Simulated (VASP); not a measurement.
# BeTe2 (Ibam) in VASP: single point with PBE

Aim: the single point of BeTe2 with PBE.

Everything below comes from runs of VASP 6.6.1. Logs are shortened: lines on timing, memory, paths and dates and some standing lists are left out, and cuts for length are marked.

### 1 The cell of the first run

Symmetry: Ibam, No. 72, orthorhombic system. Conventional cell: a = 4.635 Å, b = 9.861 Å, c = 6.762 Å, α = 90.00°, β = 90.00°, γ = 90.00°. Within 3.4 Å of Be (site symmetry 222) lie 4 Te at 2.47 Å and 2 Be at 3.38 Å. Te (site symmetry m) has 2 Be at 2.47 Å and 1 Te at 2.92 Å within 3.3 Å.

### 2 Single point, PBE

Input file INCAR:

```
SYSTEM = BeTe2
PREC = Accurate
ENCUT = 600
EDIFF = 1E-6
ISMEAR = 0
SIGMA = 0.1
LREAL = .False.
LASPH = .True.
NELM = 120
ALGO = Normal
ISIF = 2
LWAVE = .False.
LCHARG = .False.
GGA = PE
NBANDS = 23
GGA_COMPAT = .False.
```

Input file KPOINTS:

```
Automatic mesh
0
Gamma
  4 4 4
  0 0 0
```

Input file POSCAR:

```
BeTe2
1.0
   -2.3176975235      4.9304438017      3.3810958157
    2.3176975235     -4.9304438017      3.3810958157
    2.3176975235      4.9304438017     -3.3810958157
Be Te
2 4
Direct
    0.7500000000      0.7500000000      0.0000000000
    0.2500000000      0.2500000000      0.0000000000
    0.3846701010      0.8030996128      0.1877697138
    0.8846701010      0.6969003872      0.5815704882
    0.1153298990      0.3030996128      0.4184295118
    0.6153298990      0.1969003872      0.8122302862
```

Potentials or basis: VASP PAW PBE potentials, release 64 (Be, Te).

Launch:

```
$ cat potpaw_PBE.64/Be/POTCAR potpaw_PBE.64/Te/POTCAR > POTCAR
$ mpirun -np 1 vasp_std > vasp.out
```

OUTCAR:

```text
SYSTEM = BeTe2
   PREC = Accurate
   ENCUT = 600
   EDIFF = 1E-6
   ISMEAR = 0
   LREAL = .False.
   LASPH = .True.
   NELM = 120
   ISIF = 2
   GGA = PE

 ion  position               nearest neighbor table
   1  0.750  0.750  0.000-   6 2.47   4 2.47   5 2.47   3 2.47
   2  0.250  0.250  0.000-   3 2.47   5 2.47   4 2.47   6 2.47
   3  0.385  0.803  0.188-   2 2.47   1 2.47   6 2.92   5 3.53   5 3.53   6 3.62
   4  0.885  0.697  0.582-   2 2.47   1 2.47   5 2.92   6 3.53   6 3.53   5 3.62
   5  0.115  0.303  0.418-   2 2.47   1 2.47   4 2.92   3 3.53   3 3.53   4 3.62
   6  0.615  0.197  0.812-   1 2.47   2 2.47   3 2.92   4 3.53   4 3.53   3 3.62

  LATTYP: Found a body centered orthorhombic cell.
 ALAT       =     4.6353950470
 B/A-ratio  =     1.4588166840
 C/A-ratio  =     2.1273025284

  Lattice vectors:

 A1 = (   2.3176975235,  -4.9304438017,  -3.3810958157)
 A2 = (  -2.3176975235,  -4.9304438017,   3.3810958157)
 A3 = (  -2.3176975235,   4.9304438017,  -3.3810958157)

Analysis of symmetry for initial positions (statically):
=====================================================================
 Subroutine PRICEL returns:
 Original cell was already a primitive cell.

 Routine SETGRP: Setting up the symmetry group for a
 body centered orthorhombic supercell.

 Subroutine GETGRP returns: Found  8 space group operations
 (whereof  4 operations were pure point group operations)
 out of a pool of  8 trial point group operations.

The static configuration has the point symmetry C_2h.
 The point group associated with its full space group is D_2h.

Analysis of symmetry for dynamics (positions and initial velocities):
=====================================================================
 Subroutine PRICEL returns:
 Original cell was already a primitive cell.

 Routine SETGRP: Setting up the symmetry group for a
 body centered orthorhombic supercell.

 Subroutine GETGRP returns: Found  8 space group operations
 (whereof  4 operations were pure point group operations)
 out of a pool of  8 trial point group operations.

The dynamic configuration has the point symmetry C_2h.
 The point group associated with its full space group is D_2h.

 Subroutine INISYM returns: Found  8 space group operations
 (whereof  4 operations are pure point group operations),
 and found     1 'primitive' translations

----------------------------------------------------------------------------------------

                                     Primitive cell

  volume of cell :     154.5469

  direct lattice vectors                    reciprocal lattice vectors
    -2.317697524  4.930443802  3.381095816     0.000000000  0.101410749  0.147881050
     2.317697524 -4.930443802  3.381095816     0.215731343  0.000000000  0.147881050
     2.317697524  4.930443802 -3.381095816     0.215731343  0.101410749  0.000000000

  length of vectors
     6.411926918  6.411926918  6.411926918     0.179312423  0.261550793  0.238378171

  position of ions in fractional coordinates (direct lattice)
     0.750000000  0.750000000  0.000000000
     0.250000000  0.250000000  0.000000000
     0.384670101  0.803099613  0.187769714
     0.884670101  0.696900387  0.581570488
     0.115329899  0.303099613  0.418429512
     0.615329899  0.196900387  0.812230286

  ion indices of the primitive-cell ions
   primitive index   ion index
                 1           1
                 2           2
                 3           3
                 4           4
                 5           5
                 6           6

----------------------------------------------------------------------------------------

 KPOINTS: Automatic mesh

Automatic generation of k-mesh.
 Grid dimensions read from file:
 generate k-points for:    4    4    4

 Generating k-lattice:

  Cartesian coordinates                     Fractional coordinates (reciprocal lattice)
     0.000000000  0.025352687  0.036970263     0.250000000  0.000000000  0.000000000
     0.053932836  0.000000000  0.036970263    -0.000000000  0.250000000  0.000000000
     0.053932836  0.025352687  0.000000000    -0.000000000  0.000000000  0.250000000

  Length of vectors
     0.044828106  0.065387698  0.059594543

  Shift w.r.t. Gamma in fractional coordinates (k-lattice)
     0.000000000  0.000000000  0.000000000

 Subroutine IBZKPT returns following result:
 ===========================================

 Found     18 irreducible k-points:

 Following reciprocal coordinates:
            Coordinates               Weight
  0.000000  0.000000  0.000000      1.000000
  0.250000  0.000000  0.000000      4.000000
  0.500000  0.000000  0.000000      2.000000
  0.000000  0.250000  0.000000      4.000000
  0.250000  0.250000  0.000000      8.000000
  0.500000  0.250000  0.000000      8.000000
[... 10 lines left out ...]
 -0.250000 -0.250000  0.250000      2.000000
  0.500000  0.500000  0.500000      1.000000
   k-points           NKPTS =     18   k-points in BZ     NKDIM =     18   number of bands    NBANDS=     23
   number of dos      NEDOS =    301   number of ions     NIONS =      6
   total plane-waves  NPLWV = 157464
   dimension x,y,z NGX =    54 NGY =   54 NGZ =   54
   dimension x,y,z NGXF=   108 NGYF=  108 NGZF=  108
   ions per type =               2   4
   NGX,Y,Z   is equivalent  to a cutoff of  14.00, 14.00, 14.00 a.u.
   NGXF,Y,Z  is equivalent  to a cutoff of  28.00, 28.00, 28.00 a.u.
 SYSTEM =  BeTe2
   PREC   = accura    normal or accurate (medium, high low for compatibility)
   ISTART =      0    job   : 0-new  1-cont  2-samecut
   ICHARG =      2    charge: 1-file 2-atom 10-const
   ISPIN  =      1    spin polarized calculation?
   LNONCOLLINEAR =      F non collinear calculations
   LSORBIT =      F    spin-orbit coupling
   LASPH  =      T    aspherical Exc in radial PAW
   ENCUT  =  600.0 eV  44.10 Ry    6.64 a.u.  12.81 12.81 12.81*2*pi/ulx,y,z
   NELM   =    120;   NELMIN=  2; NELMDL= -5     # of ELM steps
   EDIFF  = 0.1E-05   stopping-criterion for ELM
   LREAL  =      F    real-space projection
   EDIFFG = 0.1E-04   stopping-criterion for IOM
   NSW    =      0    number of steps for IOM
   IBRION =     -1    ionic relax: 0-MD 1-quasi-New 2-CG
   NFREE  =      0    steps in history (QN), initial steepest desc. (CG)
   ISIF   =      2    stress and relaxation
   ISYM   =      2    0-nonsym 1-usesym 2-fastsym
   POTIM  = 0.5000    time-step for ionic-motion
   TEBEG  =    0.0;   TEEND  =   0.0 temperature during run
   PSTRESS=    0.0 pullay stress
   NELECT =      28.0000    total number of electrons
   NUPDOWN=      -1.0000    fix difference up-down
   EMIN   =  10.00;   EMAX   =-10.00  energy-range for DOS
   EFERMI =   0.00;   METHOD = LEGACY
   ISMEAR =     0;   SIGMA  =   0.10  broadening in eV -4-tet -1-fermi 0-gaus
   EFERMI_NEDOS =   21; number of points for ismear=-14 and -15
   IALGO  =     38    algorithm
   IMIX   =      4    mixing-type and parameters
     AMIX     =   0.40;   BMIX     =  1.00
     AMIX_MAG =   1.60;   BMIX_MAG =  1.00
  volume/ion in A,a.u.               =      25.76       173.82
  Fermi-wavevector in a.u.,A,eV,Ry     =   0.926348  1.750544 11.675436  0.858120
  Thomas-Fermi vector in A             =   2.052300
   LORBIT       =      0    0 simple, 1 ext, 2 COOP (PROOUT), +10 PAW based schemes
   GGA     = PE    functional components
   LHFCALC =     F    Hartree Fock is set to
   AEXX    =    0.0000 exact exchange contribution
   IVDW    =     0    specifies the selected vdW correction
   LEPSILON=     F    determine dielectric tensor
   LRPA    =     F    only Hartree local field effects (RPA)
 non-spin polarized calculation
 Gauss-broadening in eV      SIGMA  =   0.10
  energy-cutoff  :      600.00
  volume of cell :      154.55
 maximum number of plane-waves:      5178
 NGX is ok and might be reduce to    54

 number of electron      28.0000000 magnetization

 Free energy of the ion-electron system (eV)
  ---------------------------------------------------
  ext. energy  EPLUGINS =         0.00000000
  ---------------------------------------------------
  free energy    TOTEN  =       -20.84783865 eV

  energy without entropy =      -20.84685916  energy(sigma->0) =      -20.84734891

 E-fermi :   5.9895     XC(G=0):  -9.2019

 val. band max:        5.8800615470   @ k =   0.5000   0.5000   0.0000
 cond. band min:       6.0719455468   @ k =   0.5000   0.5000   0.5000
 fundamental gap:      0.1918839998
 Fermi energy:         5.9894746322

 k-point     1 :       0.0000    0.0000    0.0000
  band No.  band energies     occupation
      1      -7.3250      2.00000
      2      -5.7156      2.00000
      3      -4.5527      2.00000
      4      -3.8689      2.00000
      5       0.5365      2.00000
      6       1.3098      2.00000
[... 15 lines left out ...]
     22      11.6801      0.00000
     23      11.8782      0.00000

 k-point     2 :       0.2500    0.0000    0.0000
  band No.  band energies     occupation
      1      -7.1355      2.00000
      2      -6.0142      2.00000
      3      -4.4973      2.00000
      4      -4.0295      2.00000
      5       0.8723      2.00000
      6       1.6372      2.00000
[... 15 lines left out ...]
     22      11.4658      0.00000
     23      11.6473      0.00000

 k-point     3 :       0.5000    0.0000    0.0000
  band No.  band energies     occupation
      1      -6.6260      2.00000
      2      -6.6260      2.00000
      3      -4.3137      2.00000
      4      -4.3137      2.00000
      5       1.8755      2.00000
      6       1.8755      2.00000
[... 15 lines left out ...]
     22      10.4586      0.00000
     23      12.0160      0.00000
[... 339 lines left out ...]
 k-point    17 :      -0.2500   -0.2500    0.2500
  band No.  band energies     occupation
      1      -6.8601      2.00000
      2      -6.2652      2.00000
      3      -4.9260      2.00000
      4      -3.7920      2.00000
      5       1.6874      2.00000
      6       1.8284      2.00000
[... 15 lines left out ...]
     22      10.7567      0.00000
     23      11.0105      0.00000

 k-point    18 :       0.5000    0.5000    0.5000
  band No.  band energies     occupation
      1      -6.6927      2.00000
      2      -6.2442      2.00000
      3      -5.2496      2.00000
      4      -3.7264      2.00000
      5      -0.1227      2.00000
      6       1.4246      2.00000
[... 15 lines left out ...]
     22      10.2557      0.00000
     23      10.4283      0.00000

------------------------ aborting loop because EDIFF is reached ----------------------------------------

  FORCE on cell =-STRESS in cart. coord.  units (eV):
  Direction    XX          YY          ZZ          XY          YZ          ZX
  --------------------------------------------------------------------------------------
  -------------------------------------------------------------------------------------
  Total        0.3043154      0.6225285      0.6831650      0.0000000      0.0000000      0.0000000
  in kB        3.1548180      6.4537119      7.0823270      0.0000000      0.0000000      0.0000000
  external PRESSURE =       5.5636190 kB  Pullay stress =       0.0000000 kB

 VOLUME and BASIS-vectors are now :
 -----------------------------------------------------------------------------
  energy-cutoff  :      600.00
  volume of cell :      154.55
      direct lattice vectors                 reciprocal lattice vectors
    -2.317697524  4.930443802  3.381095816     0.000000000  0.101410749  0.147881050
     2.317697524 -4.930443802  3.381095816     0.215731343  0.000000000  0.147881050
     2.317697524  4.930443802 -3.381095816     0.215731343  0.101410749  0.000000000

 POSITION                                       TOTAL-FORCE (eV/Angst)
 -----------------------------------------------------------------------------------
      0.00000      0.00000      5.07164        -0.000000      0.000000     -0.000000
      0.00000      0.00000      1.69055        -0.000000      0.000000     -0.000000
      1.40499     -1.13726      3.38110         0.071262     -0.066457     -0.000000
      0.91271      3.79319      3.38110        -0.071262     -0.066457      0.000000
      1.40499      1.13726      0.00000         0.071262      0.066457     -0.000000
      0.91271      6.06770      0.00000        -0.071262      0.066457      0.000000
 -----------------------------------------------------------------------------------
    total drift:                               -0.000000     -0.000000      0.000000

  FREE ENERGIE OF THE ION-ELECTRON SYSTEM (eV)
  ---------------------------------------------------
  free  energy   TOTEN  =       -20.8478386531 eV

  energy  without entropy=      -20.8468591614  energy(sigma->0) =      -20.84734891
```

Wall time 2.9 min (1 thread of Intel Xeon 8481C, shared host); peak memory 0.41 GiB.

What came out:

```yaml
Free_energy: -20.8478 eV
Pressure: 0.6 GPa
Largest_force: 0.097 eV/Å
Band_gap_on_the_k_mesh: 0.19 eV (least direct gap 0.63 eV)
```

Forces on the atoms (eV/Å):
```
Be   0.000  0.000  0.000
Be   0.000  0.000  0.000
Te   0.071 -0.066  0.000
Te  -0.071 -0.066  0.000
Te   0.071  0.066  0.000
Te  -0.071  0.066  0.000
```

Stress tensor (GPa, compression positive):
```
0.32 0.00 0.00
0.00 0.65 0.00
0.00 0.00 0.71
```

Caveat: spin-orbit coupling is left out, which moves the levels of the heavy elements.
